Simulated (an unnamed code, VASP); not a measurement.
One calculation of F, two programs

File INCAR:

```
SYSTEM = F
ALGO     = Normal         ! electronic algorithm
EDIFF    = 1E-6           ! SCF threshold, eV
ENCUT    = 520            ! plane-wave cutoff, eV
GGA      = PE             ! functional
ISIF     = 2              ! what is computed and relaxed
ISMEAR   = 0              ! smearing method
IVDW     = 12             ! dispersion correction
LASPH    = .TRUE.         ! aspherical terms in the spheres
LCHARG   = .FALSE.        ! write CHGCAR
LREAL    = .FALSE.        ! projectors in reciprocal space
LWAVE    = .FALSE.        ! write WAVECAR
NBANDS   = 38             ! bands
NELM     = 100            ! most SCF steps
PREC     = Accurate       ! precision mode
SIGMA    = 0.02           ! smearing width, eV
```

KPOINTS

```
k-points
0
G
  6 4 4
  0 0 0
```

Contents of POSCAR:

```
F
1.0
    3.5403189000      0.0000000000      0.0000000000
   -0.2638642000      6.3184221000      0.0000000000
   -0.1725385000     -0.1772526000      6.4670950000
F
8
Direct
    0.3953630000      0.1646240000      0.3524620000
    0.9463810000      0.7647310000      0.2680850000
    0.8972470000      0.2572130000      0.9303390000
    0.4308430000      0.6390330000      0.7000980000
    0.5691570000      0.3609670000      0.2999020000
    0.1027530000      0.7427870000      0.0696610000
    0.0536190000      0.2352690000      0.7319150000
    0.6046370000      0.8353760000      0.6475380000
```

Input for the unnamed code:

```yaml
crystal:
  lattice:
    - [3.5403189, 0.0, 0.0]
    - [-0.2638642, 6.3184221, 0.0]
    - [-0.1725385, -0.1772526, 6.467095]
  atoms:
    - { symbol: F, position: [0.395363, 0.164624, 0.352462] }
    - { symbol: F, position: [0.946381, 0.764731, 0.268085] }
    - { symbol: F, position: [0.897247, 0.257213, 0.930339] }
    - { symbol: F, position: [0.430843, 0.639033, 0.700098] }
    - { symbol: F, position: [0.569157, 0.360967, 0.299902] }
    - { symbol: F, position: [0.102753, 0.742787, 0.069661] }
    - { symbol: F, position: [0.053619, 0.235269, 0.731915] }
    - { symbol: F, position: [0.604637, 0.835376, 0.647538] }
basis:
  ecutwfc: 420
kpoints:
  mp_grid: { grid: [6, 4, 4] }
  band_path:
    path:
      - [[0.0, 0.0, 0.0], [0.0, 0.0, -0.5]]
      - [[0.0, -0.5, 0.0], [0.0, 0.0, 0.0], [-0.5, 0.0, 0.0]]
      - [[-0.5, 0.5, 0.5], [0.0, 0.0, 0.0], [-0.5, 0.5, 0.0]]
      - [[-0.5, 0.0, 0.5], [0.0, 0.0, 0.0], [0.0, 0.5, -0.5]]
    npoints: 14
hamiltonian:
  xc: pbe
  dispersion: d3bj
scf:
  occupations: { method: gaussian, width: 0.02 }
  n_extra_bands: 20
output:
  forces: true
  stress: true
  eigenvalues: true
  populations: true
  dos: { projected: true, de: 0.02, nscf_kmesh: { grid: [9, 6, 6] } }
  bader: true
  write_density: true
  write_potential: true
  elf: true
  volumetric_format: npy
```

Alike in both runs: task single point; functional PBE; dispersion D3(BJ); k mesh 6 × 4 × 4; occupations gaussian, width 0.02 eV; no spin polarisation.

|  | VASP | unnamed code |
| --- | --- | --- |
| version | VASP 6.6.1 | unnamed code |
| potentials or method | VASP PAW PBE potentials, release 64 (F) | scalar-relativistic, plane waves, PAW |
| plane-wave cutoff (eV) | 520 | 420 |
| valence electrons in the cell | 56 | 56 |

```csv
,VASP,unnamed code,unnamed code less VASP
gap on the k mesh at the Fermi level (eV),3.09,3.16,+0.066
least direct gap on the mesh (eV),3.09,3.16,+0.066
pressure (GPa),0.3,0.0,-0.29
"traceless stress, the component that is largest in VASP (GPa)",-0.55,0.01,+0.563
rms of the force components (eV/Å),0.215,0.002,-0.2123
```

Atom by atom the forces differ by 0.215 eV/Å (rms over components). One of these differences is far larger than is usual between the two programs; its cause wasn't traced.

How long it took:

|  | unnamed code | VASP |
| --- | --- | --- |
| wall time | 30 s | not given |
| run on | 4 threads | 1 core |
| processor | Arm Neoverse V2 | Intel Xeon 6975P-C (Granite Rapids) |
| launch command | `dft run input.yaml --threads 4 --pin off --max-ram 8192MiB --backend cpu --events-out ev --progress --plain --runs-dir out` | `mpirun -np 1 vasp_std > vasp.out` |

Each run was timed once on a host shared with other jobs, which can slow it. A run may also have computed things that aren't shown. The unnamed code was a development build.
